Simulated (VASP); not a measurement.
# Y (Im-3m) in VASP: single point with r2SCAN

Aim: the single point of Y with r2SCAN.

Everything below comes from runs of VASP 6.6.1. Logs are shortened: lines on timing, memory, paths and dates and some standing lists are left out, and cuts for length are marked.

**1. The cell of the first run**

The structure is cubic, space group Im-3m (No. 229). Conventional cell: a = 4.039 Å, b = 4.039 Å, c = 4.039 Å, α = 90.00°, β = 90.00°, γ = 90.00°. Within 4.6 Å of Y (site symmetry m-3m) lie 14 Y at 3.50 to 4.04 Å.

This isn't the form of Y at room conditions, which is hcp.

**2. Single point, r2SCAN**

File POSCAR:

```
Y
1.0
   -2.0195363156      2.0195363156      2.0195363156
    2.0195363156     -2.0195363156      2.0195363156
    2.0195363156      2.0195363156     -2.0195363156
Y
1
Direct
    0.0000000000      0.0000000000      0.0000000000
```

File INCAR.step1:

```
SYSTEM = Y
PREC = Accurate ; ENCUT = 550
ISMEAR = 0 ; SIGMA = 0.05
LREAL = .False. ; LASPH = .True.
NELM = 120 ; NBANDS = 12
GGA = PE ; ALGO = Normal
EDIFF = 1E-5 ; LWAVE = .True.
LCHARG = .False. ; GGA_COMPAT = .False.
```

File INCAR.step2:

```
SYSTEM = Y
PREC = Accurate ; ENCUT = 550
EDIFF = 1E-6 ; ISMEAR = 0
SIGMA = 0.05 ; LREAL = .False.
LASPH = .True. ; NELM = 120
ALGO = Normal ; ISIF = 2
LWAVE = .False. ; LCHARG = .False.
METAGGA = R2SCAN ; LMIXTAU = .True.
NBANDS = 12 ; ISTART = 1
GGA_COMPAT = .False.
```

File KPOINTS:

```
regular mesh
0
Gamma
  14 14 14
  0 0 0
```

Potentials or basis: VASP PAW PBE potentials, release 64 (Y_sv).

Run with:

```console
$ cat potpaw_PBE.64/Y_sv/POTCAR > POTCAR
$ cp INCAR.step1 INCAR
$ mpirun -np 1 vasp_std > vasp.out
$ cp INCAR.step2 INCAR
$ mpirun -np 1 vasp_std > vasp.out
```

OUTCAR:

```text
SYSTEM = Y
   PREC = Accurate
   ENCUT = 550
   EDIFF = 1E-6
   ISMEAR = 0
   LREAL = .False.
   LASPH = .True.
   NELM = 120
   ISIF = 2
   METAGGA = R2SCAN
   ISTART = 1

 ion  position               nearest neighbor table
   1  0.000  0.000  0.000-

  LATTYP: Found a body centered cubic cell.
 ALAT       =     4.0390726312

  Lattice vectors:

 A1 = (  -2.0195363156,   2.0195363156,   2.0195363156)
 A2 = (   2.0195363156,  -2.0195363156,   2.0195363156)
 A3 = (   2.0195363156,   2.0195363156,  -2.0195363156)

Analysis of symmetry for initial positions (statically):
=====================================================================
 Subroutine PRICEL returns:
 Original cell was already a primitive cell.

 Routine SETGRP: Setting up the symmetry group for a
 body centered cubic supercell.

 Subroutine GETGRP returns: Found 48 space group operations
 (whereof 48 operations were pure point group operations)
 out of a pool of 48 trial point group operations.

The static configuration has the point symmetry O_h .

Analysis of symmetry for dynamics (positions and initial velocities):
=====================================================================
 Subroutine PRICEL returns:
 Original cell was already a primitive cell.

 Routine SETGRP: Setting up the symmetry group for a
 body centered cubic supercell.

 Subroutine GETGRP returns: Found 48 space group operations
 (whereof 48 operations were pure point group operations)
 out of a pool of 48 trial point group operations.

The dynamic configuration has the point symmetry O_h .

 Subroutine INISYM returns: Found 48 space group operations
 (whereof 48 operations are pure point group operations),
 and found     1 'primitive' translations

----------------------------------------------------------------------------------------

                                     Primitive cell

  volume of cell :      32.9469

  direct lattice vectors                    reciprocal lattice vectors
    -2.019536316  2.019536316  2.019536316     0.000000000  0.247581584  0.247581584
     2.019536316 -2.019536316  2.019536316     0.247581584  0.000000000  0.247581584
     2.019536316  2.019536316 -2.019536316     0.247581584  0.247581584  0.000000000

  length of vectors
     3.497939506  3.497939506  3.497939506     0.350133234  0.350133234  0.350133234

  position of ions in fractional coordinates (direct lattice)
     0.000000000  0.000000000  0.000000000

  ion indices of the primitive-cell ions
   primitive index   ion index
                 1           1

----------------------------------------------------------------------------------------

 KPOINTS: regular mesh

Automatic generation of k-mesh.
 Grid dimensions read from file:
 generate k-points for:   14   14   14

 Generating k-lattice:

  Cartesian coordinates                     Fractional coordinates (reciprocal lattice)
     0.000000000  0.017684399  0.017684399     0.071428571  0.000000000  0.000000000
     0.017684399  0.000000000  0.017684399     0.000000000  0.071428571  0.000000000
     0.017684399  0.017684399  0.000000000     0.000000000  0.000000000  0.071428571

  Length of vectors
     0.025009517  0.025009517  0.025009517

  Shift w.r.t. Gamma in fractional coordinates (k-lattice)
     0.000000000  0.000000000  0.000000000

 Subroutine IBZKPT returns following result:
 ===========================================

 Found    104 irreducible k-points:

 Following reciprocal coordinates:
            Coordinates               Weight
  0.000000  0.000000  0.000000      1.000000
  0.071429  0.000000  0.000000     12.000000
  0.142857  0.000000  0.000000     12.000000
  0.214286  0.000000  0.000000     12.000000
  0.285714  0.000000  0.000000     12.000000
  0.357143  0.000000  0.000000     12.000000
[... 16 lines left out ...]
  0.285714  0.285714  0.000000     24.000000
  0.357143  0.285714  0.000000     24.000000
 [... further k-points ...]
   k-points           NKPTS =    104   k-points in BZ     NKDIM =    104   number of bands    NBANDS=     12
   number of dos      NEDOS =    301   number of ions     NIONS =      1
   total plane-waves  NPLWV =  21952
   dimension x,y,z NGX =    28 NGY =   28 NGZ =   28
   dimension x,y,z NGXF=    56 NGYF=   56 NGZF=   56
   ions per type =               1
   NGX,Y,Z   is equivalent  to a cutoff of  13.31, 13.31, 13.31 a.u.
   NGXF,Y,Z  is equivalent  to a cutoff of  26.62, 26.62, 26.62 a.u.
 SYSTEM =  Y
   PREC   = accura    normal or accurate (medium, high low for compatibility)
   ISTART =      1    job   : 0-new  1-cont  2-samecut
   ICHARG =      0    charge: 1-file 2-atom 10-const
   ISPIN  =      1    spin polarized calculation?
   LNONCOLLINEAR =      F non collinear calculations
   LSORBIT =      F    spin-orbit coupling
   LASPH  =      T    aspherical Exc in radial PAW
   ENCUT  =  550.0 eV  40.42 Ry    6.36 a.u.   6.69  6.69  6.69*2*pi/ulx,y,z
   NELM   =    120;   NELMIN=  2; NELMDL=  0     # of ELM steps
   EDIFF  = 0.1E-05   stopping-criterion for ELM
   LREAL  =      F    real-space projection
   EDIFFG = 0.1E-04   stopping-criterion for IOM
   NSW    =      0    number of steps for IOM
   IBRION =     -1    ionic relax: 0-MD 1-quasi-New 2-CG
   NFREE  =      0    steps in history (QN), initial steepest desc. (CG)
   ISIF   =      2    stress and relaxation
   ISYM   =      2    0-nonsym 1-usesym 2-fastsym
   POTIM  = 0.5000    time-step for ionic-motion
   TEBEG  =    0.0;   TEEND  =   0.0 temperature during run
   PSTRESS=    0.0 pullay stress
   NELECT =      11.0000    total number of electrons
   NUPDOWN=      -1.0000    fix difference up-down
   EMIN   =  10.00;   EMAX   =-10.00  energy-range for DOS
   EFERMI =   0.00;   METHOD = LEGACY
   ISMEAR =     0;   SIGMA  =   0.05  broadening in eV -4-tet -1-fermi 0-gaus
   EFERMI_NEDOS =   21; number of points for ismear=-14 and -15
   IALGO  =     38    algorithm
   IMIX   =      4    mixing-type and parameters
     AMIX     =   0.40;   BMIX     =  1.00
     AMIX_MAG =   1.60;   BMIX_MAG =  1.00
  volume/ion in A,a.u.               =      32.95       222.34
  Fermi-wavevector in a.u.,A,eV,Ry     =   1.135710  2.146180 17.549296  1.289837
  Thomas-Fermi vector in A             =   2.272415
   LORBIT       =      0    0 simple, 1 ext, 2 COOP (PROOUT), +10 PAW based schemes
   METAGGA = R2SCAN    functional components
   LHFCALC =     F    Hartree Fock is set to
   AEXX    =    0.0000 exact exchange contribution
   IVDW    =     0    specifies the selected vdW correction
   LEPSILON=     F    determine dielectric tensor
   LRPA    =     F    only Hartree local field effects (RPA)
 non-spin polarized calculation
 Gauss-broadening in eV      SIGMA  =   0.05
  energy-cutoff  :      550.00
  volume of cell :       32.95
 maximum number of plane-waves:       978
   NGX = 13   NGY = 13   NGZ = 13

 number of electron      11.0000001 magnetization

 Free energy of the ion-electron system (eV)
  ---------------------------------------------------
  ext. energy  EPLUGINS =         0.00000000
  ---------------------------------------------------
  free energy    TOTEN  =       -20.17329043 eV

  energy without entropy =      -20.17008681  energy(sigma->0) =      -20.17168862

 E-fermi :   3.1771     XC(G=0): -10.0468

 val. band max:        3.1742959793   @ k =  -0.4286   0.4286   0.1429
 cond. band min:       3.1805329835   @ k =   0.5000   0.5000   0.1429
 fundamental gap:      0.0062370042
 Fermi energy:         3.1770994511

 k-point     1 :       0.0000    0.0000    0.0000
  band No.  band energies     occupation
      1     -41.2274      2.00000
      2     -20.2633      2.00000
      3     -20.2633      2.00000
      4     -20.2633      2.00000
      5      -1.8624      2.00000
      6       5.1571      0.00000
      7       5.1571      0.00000
      8       5.1571      0.00000
      9       6.9961      0.00000
     10       6.9961      0.00000
     11      13.8549      0.00000
     12      13.8549      0.00000

 k-point     2 :       0.0714    0.0000    0.0000
  band No.  band energies     occupation
      1     -41.2239      2.00000
      2     -20.2927      2.00000
      3     -20.2722      2.00000
      4     -20.2635      2.00000
      5      -1.7251      2.00000
      6       5.0493      0.00000
      7       5.1006      0.00000
      8       5.2876      0.00000
      9       6.8349      0.00000
     10       6.9921      0.00000
     11      13.9845      0.00000
     12      14.1239      0.00000

 k-point     3 :       0.1429    0.0000    0.0000
  band No.  band energies     occupation
      1     -41.2141      2.00000
      2     -20.3741      2.00000
      3     -20.2970      2.00000
      4     -20.2641      2.00000
      5      -1.3296      2.00000
      6       4.7703      0.00000
      7       4.8499      0.00000
      8       5.6729      0.00000
      9       6.6060      0.00000
     10       6.9966      0.00000
     11      14.2327      0.00000
     12      14.8810      0.00000
[... 286 lines left out ...]
 k-point    23 :       0.2857    0.2857    0.0000
  band No.  band energies     occupation
      1     -41.1502      2.00000
      2     -20.7122      2.00000
      3     -20.5611      2.00000
      4     -20.3288      2.00000
      5       2.2047      2.00000
      6       2.9150      2.00000
      7       3.3901      0.00000
      8       7.0185      0.00000
      9       7.5005      0.00000
     10      10.2556      0.00000
     11      10.4826      0.00000
     12      12.5359      0.00000

 k-point    24 :       0.3571    0.2857    0.0000
  band No.  band energies     occupation
      1     -41.1480      2.00000
      2     -20.6902      2.00000
      3     -20.6031      2.00000
      4     -20.3317      2.00000
      5       2.4728      2.00000
      6       3.0352      1.99994
      7       3.0751      1.99609
      8       7.1596      0.00000
      9       7.4898      0.00000
     10      10.0084      0.00000
     11      10.9211      0.00000
     12      11.9495      0.00000

 [... further k-points ...]

------------------------ aborting loop because EDIFF is reached ----------------------------------------

  FORCE on cell =-STRESS in cart. coord.  units (eV):
  Direction    XX          YY          ZZ          XY          YZ          ZX
  --------------------------------------------------------------------------------------
  -------------------------------------------------------------------------------------
  Total        0.1847740      0.1847740      0.1847740     -0.0000000      0.0000000      0.0000000
  in kB        8.9853789      8.9853789      8.9853789     -0.0000000      0.0000000      0.0000000
  external PRESSURE =       8.9853789 kB  Pullay stress =       0.0000000 kB

 VOLUME and BASIS-vectors are now :
 -----------------------------------------------------------------------------
  energy-cutoff  :      550.00
  volume of cell :       32.95
      direct lattice vectors                 reciprocal lattice vectors
    -2.019536316  2.019536316  2.019536316     0.000000000  0.247581584  0.247581584
     2.019536316 -2.019536316  2.019536316     0.247581584  0.000000000  0.247581584
     2.019536316  2.019536316 -2.019536316     0.247581584  0.247581584  0.000000000

 POSITION                                       TOTAL-FORCE (eV/Angst)
 -----------------------------------------------------------------------------------
      0.00000      0.00000      0.00000        -0.000000      0.000000     -0.000000
 -----------------------------------------------------------------------------------
    total drift:                               -0.000000     -0.000000     -0.000000

  FREE ENERGIE OF THE ION-ELECTRON SYSTEM (eV)
  ---------------------------------------------------
  free  energy   TOTEN  =       -20.1732904274 eV

  energy  without entropy=      -20.1700868109  energy(sigma->0) =      -20.17168862
```

Run time: 2.9 min. Hardware: 1 thread of Intel Xeon 8481C, shared host; peak memory 0.21 GiB.

What came out:

```
Free energy            : -20.1733 eV
Pressure               : 0.9 GPa
Band gap on the k mesh : zero (an odd number of electrons rules out a gap without spin polarisation)
```

Levels at points of the mesh, in eV from the Fermi level:
| k point | band 3 | band 4 | band 5 | band 6 | band 7 | band 8 |
| --- | --- | --- | --- | --- | --- | --- |
| (0.00, 0.00, 0.00) | -23.44 | -23.44 | -5.04 | 1.98 | 1.98 | 1.98 |
| (0.50, 0.00, 0.00) | -23.62 | -23.44 | -2.02 | 0.37 | 0.57 | 3.82 |
| (0.50, 0.50, 0.50) | -23.82 | -23.82 | -1.59 | -1.59 | 5.62 | 5.62 |

Caveat: the PAW data sets were made with another functional, which shifts forces and pressure a little.
